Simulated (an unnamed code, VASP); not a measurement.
## BiN: VASP beside the unnamed code

```
Bi N
1.0
     2.90079    0.00000    0.00000
    -1.45040    2.51216    0.00000
     0.00000    0.00000    4.99798
Bi N
1 1
Direct
  0.00000 0.00000 0.50000
  0.66667 0.33333 0.00000
```

Change from the starting cell: species swapped into the AgPt type (P-6m2, No. 187).

Alike in both runs: task single point; functional PBE; k mesh 6 × 6 × 4; occupations gaussian, width 0.1 eV; no spin polarisation.

|  | VASP | unnamed code |
| --- | --- | --- |
| version | VASP 6.6.1 | unnamed code |
| potentials or method | VASP PAW PBE potentials, release 64 (Bi_d, N) | scalar-relativistic, plane waves, PAW |
| plane-wave cutoff (eV) | 520 | 420 |
| valence electrons in the cell | 20 | 20 |

VASP gave:

```
gap on the k mesh at the Fermi level (eV)                     : none
pressure (GPa)                                                : 11.1
traceless stress, the component that is largest in VASP (GPa) : -38.51
```

Question: Which values does the unnamed code return?

Answer: gap on the k mesh at the Fermi level (eV): none; pressure (GPa): 11.2; traceless stress, the component that is largest in VASP (GPa): -38.56.

A gap of «none» marks a metal or a gap that the smearing closes.

The k mesh is coarse, so the values compare programs but aren't converged. Neither program's run includes spin-orbit coupling.

How long it took:

- unnamed code: 1.3 s of wall time on 1 thread of an Arm Neoverse V2, started by `dft run input.yaml --threads 1 --pin off --max-ram 2048MiB --backend cpu --events-out ev --progress --plain --runs-dir out`.

Each time is that of a single run on a host shared with other jobs, which can slow it. A time includes anything else that the run computed. The unnamed code was a development build.
